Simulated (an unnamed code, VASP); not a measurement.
## W3N4 in VASP and in the unnamed code

File INCAR:

```
SYSTEM = W3N4
ALGO = Normal
EDIFF = 1E-6
ENCUT = 600
GGA = PS
GGA_COMPAT = .False.
ISIF = 2
ISMEAR = 0
ISPIN = 2
LASPH = .True.
LCHARG = .False.
LDAU = .True.
LDAUJ = 0 0
LDAUL = 2 -1
LDAUPRINT = 1
LDAUTYPE = 2
LDAUU = 4 0
LMAXMIX = 4
LORBIT = 11
LREAL = .False.
LWAVE = .False.
MAGMOM = 0.22 0.22 0.22 0.06 -0.03 -0.03 -0.03
NBANDS = 44
NELM = 200
PREC = Accurate
SIGMA = 0.05
```

Contents of KPOINTS:

```
k-points
0
Gamma
  6 6 6
  0 0 0
```

File POSCAR:

```
W3N4
1.0
    4.1219995300      0.0000000000      0.0000000000
    0.0000000000      4.1219995300      0.0000000000
    0.0000000000      0.0000000000      4.1219995300
W N
3 4
Direct
    0.5000000000      0.5000000000      0.0000000000
    0.0000000000      0.5000000000      0.5000000000
    0.5000000000      0.0000000000      0.5000000000
    0.5000000000      0.5000000000      0.5000000000
    0.5000000000      0.0000000000      0.0000000000
    0.0000000000      0.5000000000      0.0000000000
    0.0000000000      0.0000000000      0.5000000000
```

Input for the unnamed code:

```yaml
crystal:
  lattice:
    - [4.12199953, 0.0, 0.0]
    - [0.0, 4.12199953, 0.0]
    - [0.0, 0.0, 4.12199953]
  atoms:
    - { symbol: W, position: [0.5, 0.5, 0.0], spin: 1.0 }
    - { symbol: W, position: [0.0, 0.5, 0.5], spin: 1.0 }
    - { symbol: W, position: [0.5, 0.0, 0.5], spin: 1.0 }
    - { symbol: "N", position: [0.5, 0.5, 0.5] }
    - { symbol: "N", position: [0.5, 0.0, 0.0] }
    - { symbol: "N", position: [0.0, 0.5, 0.0] }
    - { symbol: "N", position: [0.0, 0.0, 0.5] }
basis:
  ecutwfc: 420
  ecutrho_ratio: 4
kpoints:
  mp_grid: { grid: [6, 6, 6] }
hamiltonian:
  xc: pbesol
  hubbard:
    sites:
      - { site: 0, l: d, u_eff: 4.0 }
      - { site: 1, l: d, u_eff: 4.0 }
      - { site: 2, l: d, u_eff: 4.0 }
scf:
  occupations: { method: gaussian, width: 0.05 }
  lower_state_search: "off"
  max_iter: 150
output:
  forces: true
  stress: true
  eigenvalues: true
  populations: true
  hubbard: { sites: [{ site: 0, l: d }, { site: 1, l: d }, { site: 2, l: d }] }
magnetization:
  spin_polarized: true
  initial_magnetization: 3.0
  spin_locking: { lock_magnetization: soft, n_iters: 6 }
```

Alike in both runs: task single point; functional PBEsol; k mesh 6 × 6 × 6; occupations gaussian, width 0.05 eV; collinear spin; Hubbard terms W d U = 4.0 eV.

|  | VASP | unnamed code |
| --- | --- | --- |
| version | VASP 6.6.1 | unnamed code |
| potentials or method | VASP PAW PBE potentials, release 64 (W_sv, N) | scalar-relativistic, plane waves, PAW |
| plane-wave cutoff (eV) | 600 | 420 |
| valence electrons in the cell | 62 | 62 |

The unnamed code gave:

```
gap on the k mesh at the Fermi level (eV)                     : none
net moment per atom (μB)                                      : 0.17
size of the moment on the site where the two differ most (μB) : 0.22
```

Task: What did VASP give for the same quantities?

Result: gap on the k mesh at the Fermi level (eV): none; net moment per atom (μB): 0.15; size of the moment on the site where the two differ most (μB): 0.31.

VASP's potentials were made for PBE, not for PBEsol. Site moments also hang on the region over which each program counts them. The programs project onto different local orbitals, so the same U acts differently, and such runs can settle in different states. A gap of «none» marks a metal or a gap that the smearing closes. The unnamed code's warnings: filled band counts differ across k points, stress scf threshold loose.

Spin-orbit coupling is off throughout.

How long it took:

- unnamed code: 7.2 s of wall time on 4 threads of an Intel Xeon at 2.7 GHz, started by `dft run input.yaml --threads 4 --pin off --max-ram 6144MiB --backend cpu --events-out ev --progress --plain --runs-dir out`.

Each run was timed once on a host shared with other jobs, which can slow it. A run may also have computed things that aren't shown. The unnamed code was a development build.
